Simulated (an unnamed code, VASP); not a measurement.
# WC: VASP beside the unnamed code

```
W C
1.0
     2.90050    0.00000    0.00000
    -1.45025    2.51191    0.00000
     0.00000    0.00000    2.82900
W C
1 1
Direct
  0.95521 0.91043 0.92047
  0.66667 0.33333 0.50000
```

Alike in both runs: task single point; functional PBEsol; k mesh 18 × 18 × 16; occupations gaussian, width 0.15 eV; no spin polarisation.

|  | VASP | unnamed code |
| --- | --- | --- |
| version | VASP 6.6.1 | unnamed code |
| potentials or method | VASP PAW PBE potentials, release 64 (W_sv, C) | scalar-relativistic, plane waves, PAW |
| plane-wave cutoff (eV) | 520 | 420 |
| valence electrons in the cell | 18 | 18 |

```csv
,VASP,unnamed code,unnamed code less VASP
gap on the k mesh at the Fermi level (eV),none,none,-
pressure (GPa),22.0,20.5,-1.48
"traceless stress, the component that is largest in VASP (GPa)",26.10,25.85,-0.256
rms of the force components (eV/Å),3.705,3.666,-0.0392
```

VASP's potentials were made for PBE, not for PBEsol. Atom by atom the forces differ by 0.039 eV/Å (rms over components). A gap of «none» marks a metal or a gap that the smearing closes.

Neither program's run includes spin-orbit coupling.

Run times:

|  | VASP | unnamed code |
| --- | --- | --- |
| wall time | not given | 50 s |
| run on | 1 core | 1 thread |
| processor | Intel Xeon 6975P-C (Granite Rapids) | Arm Neoverse V1 |
| launch command | `mpirun -np 1 vasp_std > vasp.out` | `dft run input.yaml --threads 1 --pin off --max-ram 2560MiB --backend cpu --events-out ev --progress --plain --runs-dir out` |

Each time is that of a single run on a host shared with other jobs, which can slow it. A run may also have computed things that aren't shown. The unnamed code was a development build. These times show the scale of the cost.
